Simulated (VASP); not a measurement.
Input of a VASP 6.6.1 run:

The input INCAR:

```
SYSTEM = Si
PREC = Accurate
ENCUT = 400
EDIFF = 1E-6
ISMEAR = -1
SIGMA = 0.05
LREAL = .False.
LASPH = .True.
NELM = 120
ALGO = Normal
ISIF = 2
LWAVE = .False.
LCHARG = .True.
GGA = PE
IVDW = 12
LELF = .True.
LVHAR = .True.
NBANDS = 48
GGA_COMPAT = .False.
```

The input KPOINTS:

```
regular mesh
0
Gamma
  2 2 2
  0 0 0
```

The input POSCAR:

```
Si
1.0
    0.0000000000      5.4300000000      5.4300000000
    5.4300000000      0.0000000000      5.4300000000
    5.4300000000      5.4300000000      0.0000000000
Si
17
Direct
    0.0243462247      0.0332412523      0.0039410681
    0.1620073665      0.1267771639      0.1535543278
    0.0009023941      0.0401657459      0.5526519337
    0.2174677716      0.1418139963      0.6560681400
    0.0174309392      0.5099355433      0.0209668508
    0.0919152855      0.6511233886      0.1685267035
    0.0258471455      0.4856261510      0.5536372007
    0.1643001842      0.6429189687      0.6370626151
    0.5305156538     -0.0255985267     -0.0593370166
    0.6475506446      0.1287108656      0.0353038674
    0.5792081031     -0.0723572744      0.4139779006
    0.6443186004      0.0886832413      0.5732320442
    0.4123480663      0.5018692449     -0.0203222836
    0.6271823204      0.6275138122      0.1042725599
    0.5384714549      0.4578268877      0.4550092081
    0.6487016575      0.5510220994      0.6162891344
   -0.2656445672      0.4245395948      0.9505801105
```

Potentials or basis: VASP PAW PBE potentials, release 64 (Si).

Run with:

```sh
$ cat potpaw_PBE.64/Si/POTCAR > POTCAR
$ mpirun -np 1 vasp_std > vasp.out
```

Question: What does it give for the largest force?

Answer: 5.250 eV/Å.

Question: Estimate the band gap on the k mesh.

Answer: Zero (bands 34 and 35 overlap by 0.38 eV).

Forces on the atoms (eV/Å):
```
Si   0.467  0.438 -0.909
Si   0.415 -0.365 -0.216
Si  -1.330  0.232  0.277
Si  -2.323 -0.071 -0.399
Si  -0.983 -0.153  0.000
Si   1.906 -0.078 -0.244
Si   0.749 -1.220  0.663
Si   0.358 -0.237 -0.287
Si   1.405 -1.349  0.108
Si   0.145  0.894 -0.549
Si   1.366  0.164  0.185
Si  -0.724  0.010  0.120
Si  -1.217 -1.156 -0.796
Si   3.144  1.438  1.395
Si   1.185 -0.029 -1.218
Si   0.369  0.042  0.783
Si  -4.930  1.440  1.089
```

Caveat: the k points lie up to 0.50 Å⁻¹ apart.

The PBE+D3(BJ) single point behind this (17 atoms in its input) took 1.9 min (wall time) on one MPI rank of Intel Xeon 8481C. The host was shared, so the time is rough.
